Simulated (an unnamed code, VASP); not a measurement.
**Two plane-wave programs on ZnS**

Contents of POSCAR:

```
ZnS
1.0
    0.0000000000      2.6940858334      2.6132632584
    2.6940858334      0.0000000000      2.6132632584
    2.6940858334      2.6940858334      0.0000000000
Zn S
1 1
Direct
    0.0000000000      0.0000000000      0.0000000000
    0.2500000000      0.2500000000      0.2500000000
```

INCAR.step1

```
SYSTEM = ZnS
PREC = Accurate ; ENCUT = 520
EDIFF = 1E-5 ; ISMEAR = 0
SIGMA = 0.01 ; LREAL = .FALSE.
LASPH = .TRUE. ; NELM = 100
ALGO = Normal ; ISIF = 2
LWAVE = .TRUE. ; NBANDS = 16
GGA = PE
```

INCAR.step2

```
SYSTEM = ZnS
PREC = Accurate ; ENCUT = 520
EDIFF = 1E-7 ; ISMEAR = 0
SIGMA = 0.01 ; LREAL = .FALSE.
LASPH = .TRUE. ; NELM = 100
ALGO = Normal ; ISIF = 2
LWAVE = .FALSE. ; LCHARG = .TRUE.
GGA = PE ; LHFCALC = .TRUE.
HFSCREEN = 0.2079 ; PRECFOCK = Normal
LELF = .TRUE. ; LVHAR = .TRUE.
NBANDS = 16 ; ISTART = 1
```

Contents of KPOINTS:

```
Automatic mesh
0
G
  6 6 6
  0 0 0
```

Input for the unnamed code:

```yaml
crystal:
  lattice:
    - [0.0, 2.6940858334, 2.6132632584]
    - [2.6940858334, 0.0, 2.6132632584]
    - [2.6940858334, 2.6940858334, 0.0]
  atoms:
    - { symbol: Zn, position: [0.0, 0.0, 0.0] }
    - { symbol: S, position: [0.25, 0.25, 0.25] }
kpoints:
  mp_grid: { grid: [6, 6, 6] }
  band_path:
    path:
      - [0.0, 0.0, 0.0]
      - [-0.5, -0.5, 0.0]
      - [-0.375, -0.375, 0.25]
      - [-0.375, 0.0, 0.375]
      - [0.0, 0.0, 0.5]
      - [-0.5, -0.25, 0.25]
    npoints: 1
hamiltonian:
  xc: hse06
scf:
  occupations: { method: fixed }
  n_extra_bands: 4
output:
  forces: true
  stress: true
  eigenvalues: true
```

Change from the starting cell: uniaxial_z strain -3.0%.

Alike in both runs: task single point; functional HSE06; k mesh 6 × 6 × 6; no spin polarisation.

|  | VASP | unnamed code |
| --- | --- | --- |
| version | VASP 6.6.1 | unnamed code |
| potentials or method | VASP PAW PBE potentials, release 64 (Zn, S) | plane waves, PAW |
| plane-wave cutoff (eV) | 520 | 420 |
| occupations | gaussian, width 0.01 eV | fixed |
| valence electrons in the cell | 18 | 18 |

VASP gave:

```
gap on the k mesh at the Fermi level (eV)                     : 3.44
pressure (GPa)                                                : 4.3
traceless stress, the component that is largest in VASP (GPa) : 0.77
```

Problem. Which values does the unnamed code return?

Solution. gap on the k mesh at the Fermi level (eV): 3.45; pressure (GPa): 4.3; traceless stress, the component that is largest in VASP (GPa): 0.76.

The unnamed code's warnings: stress exchange threshold loose, stress scf threshold loose.

Cost of the runs:

- unnamed code: 10 s of wall time on 4 threads of an AMD EPYC 9R45 (Zen 5), started by `dft run input.yaml --threads 4 --pin off --max-ram 4608MiB --backend cpu --events-out ev --progress --plain --runs-dir out`.

Each run was timed once on a shared host, so it is rough. A time includes anything else that the run computed. The unnamed code was a development build. These times show the scale of the cost.
